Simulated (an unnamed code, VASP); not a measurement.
# ZrO2: VASP beside the unnamed code

POSCAR

```
ZrO2
1.0
    3.6010285391      0.0000000000      0.0000000000
    0.0000000000      3.6010285391      0.0000000000
    0.0000000000      0.0000000000      5.3317030107
Zr O
2 4
Direct
    0.0000000000      0.0000000000      0.0000000000
    0.5000000000      0.5000000000      0.5000000000
    0.0000000000      0.5000000000      0.3091621723
    0.0000000000      0.5000000000      0.8091621723
    0.5000000000      0.0000000000      0.6908378277
    0.5000000000      0.0000000000      0.1908378277
```

INCAR.step1

```
ALGO = Normal
EDIFF = 1E-5
ENCUT = 660
GGA = PE
GGA_COMPAT = F
ISMEAR = 0
LASPH = T
LCHARG = F
LREAL = F
LWAVE = T
NBANDS = 33
NELM = 120
PREC = Accurate
SIGMA = 0.01
```

The input INCAR.step2:

```
ALGO = Normal
EDIFF = 1E-6
ENCUT = 660
GGA_COMPAT = F
ISIF = 2
ISMEAR = 0
ISTART = 1
LASPH = T
LCHARG = F
LMIXTAU = T
LREAL = F
LWAVE = F
METAGGA = R2SCAN
NBANDS = 33
NELM = 120
PREC = Accurate
SIGMA = 0.01
```

KPOINTS

```
k-points
0
Gamma
  8 8 6
```

Input for the unnamed code:

```yaml
crystal:
  lattice:
    - [3.6010285391, 0.0, 0.0]
    - [0.0, 3.6010285391, 0.0]
    - [0.0, 0.0, 5.3317030107]
  atoms:
    - { symbol: Zr, position: [0.0, 0.0, 0.0] }
    - { symbol: Zr, position: [0.5, 0.5, 0.5] }
    - { symbol: O, position: [0.0, 0.5, 0.3091621723] }
    - { symbol: O, position: [0.0, 0.5, 0.8091621723] }
    - { symbol: O, position: [0.5, 0.0, 0.6908378277] }
    - { symbol: O, position: [0.5, 0.0, 0.1908378277] }
kpoints:
  mp_grid: { grid: [8, 8, 6] }
  band_path:
    path:
      - [0.0, 0.0, 0.0]
      - [0.0, 0.5, 0.0]
      - [0.5, 0.5, 0.0]
      - [0.0, 0.0, 0.5]
      - [0.0, 0.5, 0.5]
      - [0.5, 0.5, 0.5]
    npoints: 1
hamiltonian:
  xc: r2scan
scf:
  occupations: { method: fixed }
  n_extra_bands: 5
output:
  forces: true
  stress: true
  eigenvalues: true
```

Change from the starting cell: uniaxial_z strain +2.0%.

Alike in both runs: task single point; functional r2SCAN; k mesh 8 × 8 × 6; no spin polarisation.

|  | VASP | unnamed code |
| --- | --- | --- |
| version | VASP 6.6.1 | unnamed code |
| potentials or method | VASP PAW PBE potentials, release 64 (Zr_sv, O) | plane waves, PAW |
| plane-wave cutoff (eV) | 660 | 500 |
| occupations | gaussian, width 0.01 eV | fixed |
| valence electrons in the cell | 48 | 48 |

VASP gave:

| Quantity | Value |
| --- | --- |
| gap on the k mesh at the Fermi level (eV) | 4.66 |
| pressure (GPa) | -2.4 |
| traceless stress, the component that is largest in VASP (GPa) | -2.91 |
| rms of the force components (eV/Å) | 0.012 |

Question: Estimate the unnamed code's values.

Answer: gap on the k mesh at the Fermi level (eV): 4.67; pressure (GPa): -2.5; traceless stress, the component that is largest in VASP (GPa): -2.81; rms of the force components (eV/Å): 0.002.

VASP's potentials were made for PBE, not for r2SCAN. Atom by atom the forces differ by 0.014 eV/Å (rms over components).

Cost of the runs:

- unnamed code: 6.1 s of wall time on 2 threads of an AMD EPYC 7R13 (Zen 3), started by `dft run input.yaml --threads 2 --pin off --max-ram 20275MiB --backend cpu --events-out ev --progress --plain --runs-dir out`.

Each time is that of a single run on a shared host, so it is rough. A run may also have computed things that aren't shown. The unnamed code was a development build.
